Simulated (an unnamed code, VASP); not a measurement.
# One calculation of MnAl7O12, two programs

Contents of INCAR:

```
SYSTEM = MnAl7O12
PREC = Accurate
ENCUT = 600
EDIFF = 1E-6
ISMEAR = 0
SIGMA = 0.05
LREAL = .FALSE.
LASPH = .TRUE.
NELM = 200
ALGO = Normal
ISIF = 2
LWAVE = .FALSE.
LCHARG = .TRUE.
LMAXMIX = 4
LDAU = .TRUE.
LDAUTYPE = 2
LDAUL = 2 -1 -1
LDAUU = 5.5 0 0
LDAUJ = 0 0 0
LDAUPRINT = 1
GGA = PS
LELF = .TRUE.
LVHAR = .TRUE.
NBANDS = 69
GGA_COMPAT = .FALSE.
```

Contents of KPOINTS:

```
regular mesh
0
G
  2 4 4
  0 0 0
```

Contents of POSCAR:

```
MnAl7O12
1.0
    4.7540000000      2.7447232000      8.6600000000
   -2.3770000000      1.3723616000      4.3300000000
    0.0000000000     -2.7447232000      4.3300000000
Mn Al O
1 7 12
Direct
    0.4261839170      0.8561121020      0.8539454160
    0.9268624838      0.8533590278      0.8510195601
    0.3249062404      0.6524073801      0.6447634616
    0.8258039623      0.6428195203      0.6533157516
    0.0717329756      0.1588161251      0.1503817188
    0.5753509743      0.1433427366      0.1429541838
    0.1742902910      0.3587117231      0.3503867461
    0.6781755567      0.3455344742      0.3515715990
    0.0282438456      0.4461386679      0.7495607557
    0.5300965774      0.4184712881      0.7501474164
    0.3761697932      0.0556693063      0.4257641186
    0.8762625857      0.0561021248      0.4439501567
    0.2217492000      0.7609804889      0.0571663849
    0.7234862930      0.7444283621      0.0556679760
    0.4755765562      0.5303924909      0.2675850102
    0.9680025057      0.5639312936      0.2536093610
    0.1240311947      0.9504368077      0.5558185458
    0.6317915607      0.9308529523      0.5504772630
    0.2626777302      0.2846516013      0.9471703654
    0.7786057564      0.2468415271      0.9447442092
```

Input for the unnamed code:

```yaml
crystal:
  lattice:
    - [4.754, 2.7447232, 8.66]
    - [-2.377, 1.3723616, 4.33]
    - [0.0, -2.7447232, 4.33]
  atoms:
    - { symbol: Mn, position: [0.426183917, 0.856112102, 0.853945416] }
    - { symbol: Al, position: [0.9268624838, 0.8533590278, 0.8510195601] }
    - { symbol: Al, position: [0.3249062404, 0.6524073801, 0.6447634616] }
    - { symbol: Al, position: [0.8258039623, 0.6428195203, 0.6533157516] }
    - { symbol: Al, position: [0.0717329756, 0.1588161251, 0.1503817188] }
    - { symbol: Al, position: [0.5753509743, 0.1433427366, 0.1429541838] }
    - { symbol: Al, position: [0.174290291, 0.3587117231, 0.3503867461] }
    - { symbol: Al, position: [0.6781755567, 0.3455344742, 0.351571599] }
    - { symbol: O, position: [0.0282438456, 0.4461386679, 0.7495607557] }
    - { symbol: O, position: [0.5300965774, 0.4184712881, 0.7501474164] }
    - { symbol: O, position: [0.3761697932, 0.0556693063, 0.4257641186] }
    - { symbol: O, position: [0.8762625857, 0.0561021248, 0.4439501567] }
    - { symbol: O, position: [0.2217492, 0.7609804889, 0.0571663849] }
    - { symbol: O, position: [0.723486293, 0.7444283621, 0.055667976] }
    - { symbol: O, position: [0.4755765562, 0.5303924909, 0.2675850102] }
    - { symbol: O, position: [0.9680025057, 0.5639312936, 0.253609361] }
    - { symbol: O, position: [0.1240311947, 0.9504368077, 0.5558185458] }
    - { symbol: O, position: [0.6317915607, 0.9308529523, 0.550477263] }
    - { symbol: O, position: [0.2626777302, 0.2846516013, 0.9471703654] }
    - { symbol: O, position: [0.7786057564, 0.2468415271, 0.9447442092] }
basis:
  ecutwfc: 420
  ecutrho_ratio: 4
kpoints:
  mp_grid: { grid: [2, 4, 4] }
hamiltonian:
  xc: pbesol
  hubbard: { sites: [{ site: 0, l: d, u_eff: 5.5 }] }
scf:
  occupations: { method: gaussian, width: 0.05 }
  lower_state_search: "off"
  max_iter: 150
output:
  forces: true
  stress: true
  eigenvalues: true
  populations: true
  hubbard: { sites: [{ site: 0, l: d }] }
```

Alike in both runs: task single point; functional PBEsol; k mesh 2 × 4 × 4; occupations gaussian, width 0.05 eV; no spin polarisation; Hubbard terms Mn d U = 5.5 eV.

|  | VASP | unnamed code |
| --- | --- | --- |
| version | VASP 6.6.1 | unnamed code |
| potentials or method | VASP PAW PBE potentials, release 64 (Mn_pv, Al, O) | scalar-relativistic, plane waves, PAW |
| plane-wave cutoff (eV) | 600 | 420 |
| valence electrons in the cell | 106 | 108 |

The unnamed code gave:

```
gap on the k mesh at the Fermi level (eV)                     : 2.71
least direct gap on the mesh (eV)                             : 2.74
pressure (GPa)                                                : 5.4
traceless stress, the component that is largest in VASP (GPa) : -1.82
rms of the force components (eV/Å)                            : 0.307
```

Q: Estimate VASP's values.

A: gap on the k mesh at the Fermi level (eV): 2.63; least direct gap on the mesh (eV): 2.66; pressure (GPa): 5.8; traceless stress, the component that is largest in VASP (GPa): -1.92; rms of the force components (eV/Å): 0.286.

VASP's potentials were made for PBE, not for PBEsol. The programs project onto different local orbitals, so the same U acts differently, and such runs can settle in different states. Atom by atom the forces differ by 0.043 eV/Å (rms over components). VASP's potentials hold 106 valence electrons a cell and the unnamed code's 108, so a difference there can come from the potentials and not from the codes.

Time and hardware:

- unnamed code: 5.5 s of wall time on 8 threads of an Intel Xeon 6975P-C (Granite Rapids), started by `dft run input.yaml --threads 8 --pin off --max-ram 16384MiB --backend cpu --events-out ev --progress --plain --runs-dir out`.

Each time is that of a single run on a shared host, so it is rough. A time includes anything else that the run computed. The unnamed code was a development build.
